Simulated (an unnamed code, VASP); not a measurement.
**Two plane-wave programs on LaSi3Rh**

```
La Si Rh
1.0
    -2.10719    2.10719    4.86754
     2.10719   -2.10719    4.86754
     2.10719    2.10719   -4.86754
La Si Rh
1 3 1
Cartesian
  0.0000 0.0000 9.7319
  0.0000 0.0000 4.0154
  2.1072 0.0000 2.5493
  0.0000 2.1072 2.5493
  0.0000 0.0000 6.3679
```

Alike in both runs: task relaxation of cell and atoms; functional LDA; k mesh 12 × 12 × 12; occupations fermi-dirac, width 0.15 eV; no spin polarisation.

|  | VASP | unnamed code |
| --- | --- | --- |
| version | VASP 6.6.1 | unnamed code |
| potentials or method | VASP PAW LDA potentials, release 64 (La, Si, Rh_pv) | scalar-relativistic, plane waves, PAW |
| plane-wave cutoff (eV) | 600 | 420 |
| valence electrons in the cell | 38 | 40 |

The unnamed code gave:

* gap on the k mesh at the Fermi level, each at its own relaxed structure (eV): none
* relaxed volume (Å³/atom): 17.29
* relaxed length of the cell vector where the two differ most in proportion (Å): 5.703

Task: What did VASP give for the same quantities?

Result: gap on the k mesh at the Fermi level, each at its own relaxed structure (eV): none; relaxed volume (Å³/atom): 17.31; relaxed length of the cell vector where the two differ most in proportion (Å): 5.706.

LDA's correlation is that of Perdew and Zunger in VASP and of Perdew and Wang (1992) in the unnamed code. A gap of «none» marks a metal or a gap that the smearing closes. VASP's potentials hold 38 valence electrons a cell and the unnamed code's 40, so a difference there can come from the potentials and not from the codes.

Neither program's run includes spin-orbit coupling.

How long it took:

- unnamed code: 56 s of wall time on 2 threads of an Intel Xeon Platinum 8559C (Emerald Rapids), started by `dft run input.yaml --threads 2 --pin off --max-ram 5120MiB --backend cpu --events-out ev --progress --plain --runs-dir out`.

Each time is that of a single run on a host shared with other jobs, which can slow it. The unnamed code's time covers its whole relaxation, of 5 steps. The unnamed code was a development build.
